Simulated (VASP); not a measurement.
Here is a VASP 6.6.1 calculation.

File INCAR:

```
SYSTEM = Te
PREC = Accurate
ENCUT = 400
EDIFF = 1E-6
ISMEAR = -1
SIGMA = 0.05
LREAL = .False.
LASPH = .True.
NELM = 120
ALGO = Normal
ISIF = 2
LWAVE = .False.
LCHARG = .False.
LDIPOL = .True.
IDIPOL = 3
DIPOL = 0.5 0.5 0.500
GGA = PE
NBANDS = 9
EFIELD = -0.5
GGA_COMPAT = .False.
NELMDL = -8
```

KPOINTS

```
regular mesh
0
Gamma
  15 15 1
  0 0 0
```

The input POSCAR:

```
Te
1.0
    3.1717046702      0.0000000000      0.0000000000
   -1.5858523351      2.7467768177      0.0000000000
    0.0000000000      0.0000000000     16.0000000000
Te
1
Direct
    0.0000000000      0.0000000000      0.5000000000
```

Potentials or basis: VASP PAW PBE potentials, release 64 (Te).

Command:

```console
$ cat potpaw_PBE.64/Te/POTCAR > POTCAR
$ mpirun -np 1 vasp_std > vasp.out
```

Task: What does it give for the band gap on the k mesh?

Result: Zero (bands 3 and 4 overlap by 4.08 eV).

Caveat: spin-orbit coupling is left out, which moves the levels of the heavy elements.

The PBE single point behind this took 25 s of wall time on one MPI rank of Intel Xeon 8481C. The host was shared with other jobs.
